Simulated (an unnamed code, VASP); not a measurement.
This is a calculation of Ga for the unnamed code.

Contents of input.yaml:

```yaml
crystal:
  lattice:
    - [1.383, -4.0265, 0.0]
    - [1.383, 4.0265, 0.0]
    - [-0.1174474948, 0.0, 3.3299294416]
  atoms:
    - { symbol: Ga, position: [0.131, 0.869, 0.75] }
    - { symbol: Ga, position: [0.869, 0.131, 0.25] }
hamiltonian:
  xc: blyp
  pseudopotentials: { kind: paw }
  dispersion: d3bj
kpoints:
  mp_grid: { grid: [10, 10, 8] }
scf:
  occupations: { method: fermi_dirac, width: 0.05 }
output:
  forces: true
  stress: true
  eigenvalues: true
relax:
  f_tol: 0.01
  max_steps: 40
  cell: { stress_tol: 0.05 }
```

Potentials or basis: unnamed-code PAW.

Command:

```sh
$ dft run input.yaml --threads 2 --pin off --max-ram 5632MiB --backend cpu --events-out ev --progress --plain --runs-dir out
```

Problem. Translate it to VASP 6.6.1. Potentials there: VASP PAW PBE potentials, release 64 (Ga_d).

Solution. As run (the cutoff follows the program's own potentials):

File INCAR:

```
PREC = Accurate
ENCUT = 600
EDIFF = 1E-6
ISMEAR = -1
SIGMA = 0.05
LREAL = False
LASPH = True
NELM = 100
ALGO = Fast
ISIF = 3
LWAVE = False
LCHARG = False
GGA = B5
ALDAX = 1.0
AGGAX = 1.0
AGGAC = 1.0
ALDAC = 0.0
IVDW = 12
VDW_S6 = 1.0
VDW_S8 = 2.6996
VDW_A1 = 0.4298
VDW_A2 = 4.2359
IBRION = 2
NSW = 60
EDIFFG = -0.01
```

KPOINTS

```
regular mesh
0
Gamma
  10 10 8
```

POSCAR

```
Ga
1.0
    1.3830000000     -4.0265000000      0.0000000000
    1.3830000000      4.0265000000      0.0000000000
   -0.1174474948      0.0000000000      3.3299294416
Ga
2
Direct
    0.1310000000      0.8690000000      0.7500000000
    0.8690000000      0.1310000000      0.2500000000
```

Potentials or basis: VASP PAW PBE potentials, release 64 (Ga_d).

Run with:

```console
$ cat potpaw_PBE.64/Ga_d/POTCAR > POTCAR
$ mpirun -np 1 vasp_std > vasp.out
```

Both were run:

|  | VASP | unnamed code | unnamed code less VASP |
| --- | --- | --- | --- |
| gap on the k mesh at the Fermi level, each at its own relaxed structure (eV) | none | none | - |
| relaxed volume (Å³/atom) | 18.80 | 18.82 | +0.015 |
| relaxed length of the cell vector where the two differ most in proportion (Å) | 4.305 | 4.309 | +0.0035 |

VASP's potentials were made for PBE, not for BLYP. A gap of «none» marks a metal or a gap that the smearing closes.

Noted on the unnamed code's run: the plane-wave basis is chosen anew once the cell has moved, so the energies of steps on either side of that aren't comparable.

Cost of the runs:

|  | unnamed code | VASP |
| --- | --- | --- |
| wall time | 145 s | not given |
| run on | 2 threads | 1 core |
| processor | Intel Xeon at 2.5 GHz (Skylake/Cascade Lake) | Intel Xeon 6975P-C (Granite Rapids) |
| launch command | `dft run input.yaml --threads 2 --pin off --max-ram 5632MiB --backend cpu --events-out ev --progress --plain --runs-dir out` | `mpirun -np 1 vasp_std > vasp.out` |

Each time is that of a single run on a host shared with other jobs, which can slow it. The unnamed code's time covers its whole relaxation, of 14 steps. The unnamed code was a development build.
